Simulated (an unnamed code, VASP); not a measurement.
**Two plane-wave programs on AlNi**

File INCAR:

```
SYSTEM = AlNi
PREC = Accurate
ENCUT = 520
EDIFF = 1E-6
ISMEAR = 0
SIGMA = 0.15
LREAL = .FALSE.
LASPH = .TRUE.
NELM = 100
ALGO = Fast
ISIF = 2
LWAVE = .FALSE.
LCHARG = .FALSE.
GGA = PS
NBANDS = 14
```

The input KPOINTS:

```
Automatic mesh
0
G
  16 16 16
  0 0 0
```

POSCAR

```
AlNi
1.0
    2.0548796087     -2.0548250032      0.0000000000
    2.0548796087      2.0548250032      0.0000000000
    0.0000000000      0.0000000000      2.8688666979
Al Ni
1 1
Direct
    0.0000000000      0.0000000000      0.0000000000
    0.5000000000      0.5000000000      0.5000000000
```

Input for the unnamed code:

```yaml
crystal:
  lattice:
    - [2.0548796087, -2.0548250032, 0.0]
    - [2.0548796087, 2.0548250032, 0.0]
    - [0.0, 0.0, 2.8688666979]
  atoms:
    - { symbol: Al, position: [0.0, 0.0, 0.0] }
    - { symbol: Ni, position: [0.5, 0.5, 0.5] }
basis:
  ecutwfc: 520.0
kpoints:
  mp_grid: { grid: [16, 16, 16] }
hamiltonian:
  xc: pbesol
  pseudopotentials: { kind: paw, paw: { folder: soft_1 } }
scf:
  occupations: { method: gaussian, width: 0.15 }
output:
  forces: true
  stress: true
  eigenvalues: true
```

Alike in both runs: task single point; functional PBEsol; k mesh 16 × 16 × 16; occupations gaussian, width 0.15 eV; no spin polarisation.

|  | VASP | unnamed code |
| --- | --- | --- |
| version | VASP 6.6.1 | unnamed code |
| potentials or method | VASP PAW PBE potentials, release 64 (Al, Ni) | scalar-relativistic, plane waves, PAW |
| plane-wave cutoff (eV) | 520 | 520 |
| valence electrons in the cell | 13 | 21 |

VASP gave:

* gap on the k mesh at the Fermi level (eV): none
* pressure (GPa): -5.4
* traceless stress, the component that is largest in VASP (GPa): 0.74

Q: Estimate the unnamed code's values.

A: gap on the k mesh at the Fermi level (eV): none; pressure (GPa): -5.3; traceless stress, the component that is largest in VASP (GPa): 0.72.

VASP's potentials were made for PBE, not for PBEsol, and the unnamed code warns of the same on its side. A gap of «none» marks a metal or a gap that the smearing closes. VASP's potentials hold 13 valence electrons a cell and the unnamed code's 21, so a difference there can come from the potentials and not from the codes. The unnamed code's warnings: near symmetry operations not taken.

Run times:

- unnamed code: 15 s of wall time on 2 threads of an Arm Neoverse N1, started by `dft run input.yaml --threads 2 --pin off --max-ram 4096MiB --backend cpu --events-out ev --progress --plain --runs-dir out`.

Each time is that of a single run on a host shared with other jobs, which can slow it. A time includes anything else that the run computed. The unnamed code was a development build.
